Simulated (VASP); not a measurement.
CuO: relaxation of cell and atoms with PBEsol+U

CuO:

```
CELL_PARAMETERS angstrom
1.99097 -2.15355 0.00000
1.99097 2.15355 0.00000
0.00000 0.00000 5.15593
ATOMIC_POSITIONS crystal
Cu 0.50000 0.00000 0.00000
Cu 0.00000 0.50000 0.50000
O 0.50000 0.50000 0.25000
O 0.50000 0.50000 0.75000
```

```yaml
Program: VASP 6.6.1
Task: relaxation of cell and atoms
Functional: PBEsol
Potentials_or_basis: VASP PAW PBE potentials, release 64 (Cu, O)
Cutoff: 600 eV
k_mesh: 9 × 9 × 5
Occupations: fermi-dirac, width 0.05 eV
Spin: no spin polarisation
Hubbard_terms: Cu d U = 6.0 eV
Dipole_correction: no
Further_INCAR_settings: ALGO = Normal; EDIFF = 1e-07; IBRION = 2; EDIFFG = -0.01; NSW = 60; ISIF = 3
```

The relaxed volume is 10.36 Å³/atom, the relaxed cell is a = 2.862 Å, b = 2.862 Å, c = 5.071 Å, α = 90.00°, β = 90.00°, γ = 94.19° and the space group after relaxing (to 0.1 Å) is Cccm (No. 66). The energy gained by relaxing is 20.3 meV/atom. The ionic steps are 7 and the pressure after relaxing is 0.0 GPa. The band gap on the k mesh is zero (bands 17 and 18 overlap by 0.99 eV).

Stress tensor (GPa, compression positive):
```
 0.12  0.00  0.00
 0.00 -0.09  0.00
 0.00  0.00  0.01
```

The path:
```
step  energy change (eV)  largest force (eV/Å)  pressure (GPa)  volume (Å³)
   1              0.0000                0.0000           -8.99        44.21
   2             -0.0560                0.0000            5.54        40.36
   3             -0.0786                0.0000           -0.14        41.63
   4             -0.0801                0.0000           -0.12        41.56
   5             -0.0810                0.0000           -0.04        41.45
   6             -0.0810                0.0000            0.05        41.43
   7             -0.0810                0.0000            0.01        41.44
```

Final structure:
```
Cu O
1.0
     1.94872   -2.09666    0.00000
     1.94872    2.09666    0.00000
     0.00000    0.00000    5.07095
Cu O
2 2
Direct
  0.50000 0.00000 0.00000
  0.00000 0.50000 0.50000
  0.50000 0.50000 0.25000
  0.50000 0.50000 0.75000
```

Levels at points of the mesh, in eV from the Fermi level:
| k point | band 15 | band 16 | band 17 | band 18 | band 19 | band 20 |
| --- | --- | --- | --- | --- | --- | --- |
| (0.00, 0.00, 0.00) | -2.91 | -2.33 | 0.64 | 0.85 | 1.83 | 6.72 |

Eigenvalues of the final occupation matrices:
| site | spin | trace | eigenvalues |
| --- | --- | --- | --- |
| site 1 d | 1 | 4.67 | 0.81 0.94 0.97 0.97 0.98 |
| site 1 d | 2 | 4.67 | 0.81 0.94 0.97 0.97 0.98 |
| site 2 d | 1 | 4.67 | 0.81 0.94 0.97 0.97 0.98 |
| site 2 d | 2 | 4.67 | 0.81 0.94 0.97 0.97 0.98 |

It took 2.3 min on 1 thread of Intel(R) Xeon(R) 6975P-C (Granite Rapids), with other jobs on the host, peak memory 0.21 GiB.

Caveat: the PAW data sets were made with another functional, which shifts forces and pressure a little; U without spin polarisation on a metal has little footing.
